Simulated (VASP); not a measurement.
Here is a VASP 6.6.1 calculation.

File INCAR:

```
SYSTEM = Fe
PREC = Accurate
ENCUT = 690
EDIFF = 1E-6
ISMEAR = 0
SIGMA = 0.05
LREAL = .False.
LASPH = .True.
NELM = 200
ALGO = Normal
ISIF = 2
LWAVE = .False.
LCHARG = .False.
ISPIN = 2
MAGMOM = 2.13
LORBIT = 11
LMAXMIX = 4
GGA = CA
NBANDS = 18
GGA_COMPAT = .False.
```

Contents of KPOINTS:

```
Automatic mesh
0
Gamma
  22 22 22
  0 0 0
```

File POSCAR:

```
Fe
1.0
   -1.3562710308      1.3562710308      1.3562710308
    1.3562710308     -1.3562710308      1.3562710308
    1.3562710308      1.3562710308     -1.3562710308
Fe
1
Direct
    0.0000000000      0.0000000000      0.0000000000
```

Potentials or basis: VASP PAW LDA potentials, release 64 (Fe_sv).

Command:

```bash
$ cat potpaw_LDA.64/Fe_sv/POTCAR > POTCAR
$ mpirun -np 1 vasp_std > vasp.out
```

Task: Estimate the net moment.

Result: 1.87 μB per cell.

Task: Predict the pressure.

Result: 9.2 GPa.

Task: What does it give for the site moments?

Result: Fe +1.84 μB.

Caveat: the cell stands under pressure.

Run time: the LDA single point behind this took 53 s of wall time on one MPI rank of Intel Xeon 6975P-C (Granite Rapids). The host was shared with other jobs, which can slow a run.
